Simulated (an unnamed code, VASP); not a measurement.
## Two plane-wave programs on CdS

```
Cd S
1.0
     4.07443    0.00000    0.00000
    -2.03722    3.52856    0.00000
     0.00000    0.00000    6.63736
Cd S
2 2
Direct
  0.33333 0.66667 0.00044
  0.66667 0.33333 0.50044
  0.33333 0.66667 0.37656
  0.66667 0.33333 0.87656
```

Alike in both runs: functional LDA; k mesh 6 × 6 × 4; occupations gaussian, width 0.02 eV; no spin polarisation.

The unnamed code relaxed the structure, and its values are those at the end. VASP's run is a single point on that final structure, the one shown.

```csv
,VASP,unnamed code
version,VASP 6.6.1,unnamed code
potentials or method,"VASP PAW LDA potentials, release 64 (Cd, S), cutoff 500 eV","scalar-relativistic, plane waves, PAW"
valence electrons in the cell,36,52
```

VASP gave:

| Item | Value |
| --- | --- |
| gap on the k mesh at the Fermi level (eV) | 1.05 |
| least direct gap on the mesh (eV) | 1.05 |
| pressure (GPa) | 0.5 |

Question: Estimate the unnamed code's values.

Answer: gap on the k mesh at the Fermi level (eV): 1.03; least direct gap on the mesh (eV): 1.03; pressure (GPa): 0.0.

LDA's correlation is that of Perdew and Zunger in VASP and of Perdew and Wang (1992) in the unnamed code. VASP's potentials hold 36 valence electrons a cell and the unnamed code's 52, so a difference there can come from the potentials and not from the codes.

Run times:

- unnamed code: 3.9 s of wall time on 4 threads of an Intel Xeon 6975P-C (Granite Rapids), started by `dft run input.yaml --threads 4 --pin off --max-ram 10240MiB --backend cpu --events-out ev --progress --plain --runs-dir out`.

Each time is that of a single run on a shared host, so it is rough. The unnamed code's time covers its whole relaxation, of 6 steps. The unnamed code was a development build.
